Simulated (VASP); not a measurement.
# Bi (C2/m) in VASP: a series of runs, part 2 of 3

VASP 6.6.1. Earlier steps stand in the parts before.

**3. Single point, r2SCAN**

This run uses another cell than the first one, of 26.39 Å³/atom.

Contents of POSCAR:

```
Bi
1.0
    3.1160175070     -2.8255956975      0.0978162284
    3.1160175070      2.8255956975      0.0978162284
   -1.0383422237      0.0000000000      2.9645204096
Bi
2
Direct
    0.7478648028      0.7478648028      0.8221228275
    0.2521351972      0.2521351972      0.1778771725
```

Contents of INCAR.step1:

```
PREC = Accurate
ENCUT = 520
ISMEAR = -1
SIGMA = 0.05
LREAL = False
LASPH = True
NELM = 60
NBANDS = 22
GGA = PE
ALGO = Normal
EDIFF = 1E-4
LWAVE = True
LCHARG = False
```

Contents of INCAR.step2:

```
PREC = Accurate
ENCUT = 520
EDIFF = 1E-6
ISMEAR = -1
SIGMA = 0.05
LREAL = False
LASPH = True
NELM = 60
ALGO = Normal
ISIF = 2
LWAVE = False
LCHARG = True
METAGGA = R2SCAN
LMIXTAU = True
LELF = True
LVHAR = True
NBANDS = 22
ISTART = 1
```

Contents of KPOINTS:

```
regular mesh
0
Gamma
  6 6 9
```

Potentials or basis: VASP PAW PBE potentials, release 64 (Bi_d).

Started as:

```console
$ cat potpaw_PBE.64/Bi_d/POTCAR > POTCAR
$ cp INCAR.step1 INCAR
$ mpirun -np 1 vasp_std > vasp.out
$ cp INCAR.step2 INCAR
$ mpirun -np 1 vasp_std > vasp.out
```

OUTCAR:

```text
PREC = Accurate
   ENCUT = 520
   EDIFF = 1E-6
   ISMEAR = -1
   LREAL = False
   LASPH = True
   NELM = 60
   ISIF = 2
   METAGGA = R2SCAN
   ISTART = 1

 ion  position               nearest neighbor table
   1  0.748  0.748  0.822-   2 3.00   2 3.04   2 3.04   2 3.14   2 3.48   2 3.48   2 3.59
   2  0.252  0.252  0.178-   1 3.00   1 3.04   1 3.04   1 3.14   1 3.48   1 3.48   1 3.59

  LATTYP: Found a base centered monoclinic cell.
 ALAT       =     6.2351048487
 B/A-ratio  =     0.9063506600
 C/A-ratio  =     0.5037772923
 COS(beta)  =    -0.3007911317

  Lattice vectors:

 A1 = (   3.1160175070,  -2.8255956975,   0.0978162284)
 A2 = (   3.1160175070,   2.8255956975,   0.0978162284)
 A3 = (  -1.0383422237,   0.0000000000,   2.9645204096)

Analysis of symmetry for initial positions (statically):
=====================================================================
 Subroutine PRICEL returns:
 Original cell was already a primitive cell.

 Routine SETGRP: Setting up the symmetry group for a
 base centered monoclinic supercell.

 Subroutine GETGRP returns: Found  4 space group operations
 (whereof  4 operations were pure point group operations)
 out of a pool of  4 trial point group operations.

The static configuration has the point symmetry C_2h.

Analysis of symmetry for dynamics (positions and initial velocities):
=====================================================================
 Subroutine PRICEL returns:
 Original cell was already a primitive cell.

 Routine SETGRP: Setting up the symmetry group for a
 base centered monoclinic supercell.

 Subroutine GETGRP returns: Found  4 space group operations
 (whereof  4 operations were pure point group operations)
 out of a pool of  4 trial point group operations.

The dynamic configuration has the point symmetry C_2h.

 Subroutine INISYM returns: Found  4 space group operations
 (whereof  4 operations are pure point group operations),
 and found     1 'primitive' translations

----------------------------------------------------------------------------------------

                                     Primitive cell

  volume of cell :      52.7768

  direct lattice vectors                    reciprocal lattice vectors
     3.116017507 -2.825595697  0.097816228     0.158716138 -0.176953837  0.055591342
     3.116017507  2.825595697  0.097816228     0.158716138  0.176953837  0.055591342
    -1.038342224  0.000000000  2.964520410    -0.010473879  0.000000000  0.333654147

  length of vectors
     4.207508071  4.207508071  3.141104238     0.244118558  0.244118558  0.333818502

  position of ions in fractional coordinates (direct lattice)
     0.747864803  0.747864803  0.822122828
     0.252135197  0.252135197  0.177877172

  ion indices of the primitive-cell ions
   primitive index   ion index
                 1           1
                 2           2

----------------------------------------------------------------------------------------

 KPOINTS: regular mesh

Automatic generation of k-mesh.
 Grid dimensions read from file:
 generate k-points for:    6    6    9

 Generating k-lattice:

  Cartesian coordinates                     Fractional coordinates (reciprocal lattice)
     0.026452690 -0.029492306  0.009265224     0.166666667 -0.000000000  0.000000000
     0.026452690  0.029492306  0.009265224    -0.000000000  0.166666667  0.000000000
    -0.001163764  0.000000000  0.037072683     0.000000000  0.000000000  0.111111111

  Length of vectors
     0.040686426  0.040686426  0.037090945

  Shift w.r.t. Gamma in fractional coordinates (k-lattice)
     0.000000000  0.000000000  0.000000000

 Subroutine IBZKPT returns following result:
 ===========================================

 Found     97 irreducible k-points:

 Following reciprocal coordinates:
            Coordinates               Weight
  0.000000  0.000000  0.000000      1.000000
  0.166667 -0.000000  0.000000      4.000000
  0.333333 -0.000000 -0.000000      4.000000
  0.500000  0.000000 -0.000000      2.000000
  0.166667  0.166667 -0.000000      2.000000
  0.333333  0.166667 -0.000000      4.000000
[... 16 lines left out ...]
 -0.333333  0.166667  0.111111      4.000000
 -0.166667  0.166667  0.111111      4.000000
 [... further k-points ...]
   k-points           NKPTS =     97   k-points in BZ     NKDIM =     97   number of bands    NBANDS=     22
   number of dos      NEDOS =    301   number of ions     NIONS =      2
   total plane-waves  NPLWV =  24576
   dimension x,y,z NGX =    32 NGY =   32 NGZ =   24
   dimension x,y,z NGXF=    64 NGYF=   64 NGZF=   48
   ions per type =               2
   NGX,Y,Z   is equivalent  to a cutoff of  12.64, 12.64, 12.70 a.u.
   NGXF,Y,Z  is equivalent  to a cutoff of  25.29, 25.29, 25.40 a.u.
 SYSTEM =  unknown system
   PREC   = accura    normal or accurate (medium, high low for compatibility)
   ISTART =      1    job   : 0-new  1-cont  2-samecut
   ICHARG =      0    charge: 1-file 2-atom 10-const
   ISPIN  =      1    spin polarized calculation?
   LNONCOLLINEAR =      F non collinear calculations
   LSORBIT =      F    spin-orbit coupling
   LASPH  =      T    aspherical Exc in radial PAW
   ENCUT  =  520.0 eV  38.22 Ry    6.18 a.u.   7.82  7.82  5.84*2*pi/ulx,y,z
   NELM   =     60;   NELMIN=  2; NELMDL=  0     # of ELM steps
   EDIFF  = 0.1E-05   stopping-criterion for ELM
   LREAL  =      F    real-space projection
   EDIFFG = 0.1E-04   stopping-criterion for IOM
   NSW    =      0    number of steps for IOM
   IBRION =     -1    ionic relax: 0-MD 1-quasi-New 2-CG
   NFREE  =      0    steps in history (QN), initial steepest desc. (CG)
   ISIF   =      2    stress and relaxation
   ISYM   =      2    0-nonsym 1-usesym 2-fastsym
   POTIM  = 0.5000    time-step for ionic-motion
   TEBEG  =    0.0;   TEEND  =   0.0 temperature during run
   PSTRESS=    0.0 pullay stress
   NELECT =      30.0000    total number of electrons
   NUPDOWN=      -1.0000    fix difference up-down
   EMIN   =  10.00;   EMAX   =-10.00  energy-range for DOS
   EFERMI =   0.00;   METHOD = LEGACY
   ISMEAR =    -1;   SIGMA  =   0.05  broadening in eV -4-tet -1-fermi 0-gaus
   EFERMI_NEDOS =   21; number of points for ismear=-14 and -15
   IALGO  =     38    algorithm
   IMIX   =      4    mixing-type and parameters
     AMIX     =   0.40;   BMIX     =  1.00
     AMIX_MAG =   1.60;   BMIX_MAG =  1.00
  volume/ion in A,a.u.               =      26.39       178.08
  Fermi-wavevector in a.u.,A,eV,Ry     =   1.356128  2.562711 25.022258  1.839084
  Thomas-Fermi vector in A             =   2.483158
   LORBIT       =      0    0 simple, 1 ext, 2 COOP (PROOUT), +10 PAW based schemes
   METAGGA = R2SCAN    functional components
   LHFCALC =     F    Hartree Fock is set to
   AEXX    =    0.0000 exact exchange contribution
   IVDW    =     0    specifies the selected vdW correction
   LEPSILON=     F    determine dielectric tensor
   LRPA    =     F    only Hartree local field effects (RPA)
 non-spin polarized calculation
  energy-cutoff  :      520.00
  volume of cell :       52.78
 maximum number of plane-waves:      1440
   NGX = 15   NGY = 15   NGZ = 11

 number of electron      29.9999997 magnetization

 Free energy of the ion-electron system (eV)
  ---------------------------------------------------
  ext. energy  EPLUGINS =         0.00000000
  ---------------------------------------------------
  free energy    TOTEN  =      -116.09978317 eV

  energy without entropy =     -116.09450559  energy(sigma->0) =     -116.09714438

 E-fermi :  10.1930     XC(G=0): -11.8800

 val. band max:       10.1859695114   @ k =   0.3333   0.0000   0.4444
 cond. band min:      10.1974219335   @ k =   0.3333  -0.0000   0.2222
 fundamental gap:      0.0114524221
 Fermi energy:        10.1929881475

 k-point     1 :       0.0000    0.0000    0.0000
  band No.  band energies     occupation
      1     -14.1054      2.00000
      2     -13.9713      2.00000
      3     -13.9566      2.00000
      4     -13.9075      2.00000
      5     -13.7554      2.00000
      6     -13.6355      2.00000
[... 14 lines left out ...]
     21      19.3369      0.00000
     22      20.6250      0.00000
[... 552 lines left out ...]
  band No.  band energies     occupation
      1     -14.0379      2.00000
      2     -13.9528      2.00000
      3     -13.9388      2.00000
      4     -13.8399      2.00000
      5     -13.7154      2.00000
      6     -13.6416      2.00000
[... 14 lines left out ...]
     21      20.6101      0.00000
     22      21.2685      0.00000

 [... further k-points ...]

------------------------ aborting loop because EDIFF is reached ----------------------------------------

  FORCE on cell =-STRESS in cart. coord.  units (eV):
  Direction    XX          YY          ZZ          XY          YZ          ZX
  --------------------------------------------------------------------------------------
  -------------------------------------------------------------------------------------
  Total        6.5788870      6.5784111      6.5884760      0.0000000      0.0000000     -0.0026922
  in kB      199.7191130    199.7046657    200.0102120      0.0000000      0.0000000     -0.0817278
  external PRESSURE =     199.8113302 kB  Pullay stress =       0.0000000 kB

 VOLUME and BASIS-vectors are now :
 -----------------------------------------------------------------------------
  energy-cutoff  :      520.00
  volume of cell :       52.78
      direct lattice vectors                 reciprocal lattice vectors
     3.116017507 -2.825595697  0.097816228     0.158716138 -0.176953837  0.055591342
     3.116017507  2.825595697  0.097816228     0.158716138  0.176953837  0.055591342
    -1.038342224  0.000000000  2.964520410    -0.010473879  0.000000000  0.333654147

 POSITION                                       TOTAL-FORCE (eV/Angst)
 -----------------------------------------------------------------------------------
      3.80707      0.00000      2.58351        -0.001109      0.000000     -0.001241
      1.38662      0.00000      0.57665         0.001109      0.000000      0.001241
 -----------------------------------------------------------------------------------
    total drift:                                0.000000      0.000000      0.000000

  FREE ENERGIE OF THE ION-ELECTRON SYSTEM (eV)
  ---------------------------------------------------
  free  energy   TOTEN  =      -116.0997831666 eV

  energy  without entropy=     -116.0945055900  energy(sigma->0) =     -116.09714438
```

OUTCAR.step1:

```text
PREC = Accurate
   ENCUT = 520
   ISMEAR = -1
   LREAL = False
   LASPH = True
[... 823 lines left out ...]
      3.80707      0.00000      2.58351        -0.054741      0.000000     -0.114837
      1.38662      0.00000      0.57665         0.054741      0.000000      0.114837
 -----------------------------------------------------------------------------------
    total drift:                                0.000000      0.000000      0.000000

  FREE ENERGIE OF THE ION-ELECTRON SYSTEM (eV)
  ---------------------------------------------------
  free  energy   TOTEN  =        -6.9208444879 eV

  energy  without entropy=       -6.9155930885  energy(sigma->0) =       -6.91821879
```

It took 2.9 min on 1 thread of AMD EPYC 9R45 (Zen 5), shared host; peak memory 0.2 GiB.

What came out:

```yaml
Free_energy: -116.0998 eV
Pressure: 20.0 GPa
Band_gap_on_the_k_mesh: zero (bands 15 and 16 overlap by 5.99 eV)
```

Caveat: the cell stands under pressure; the PAW data sets were made with another functional, which shifts forces and pressure a little; spin-orbit coupling is left out, which moves the levels of the heavy elements.

(Continued in part 3 of 3.)

The gap in the log of VASP goes by the Fermi energy; the results here count the filled bands.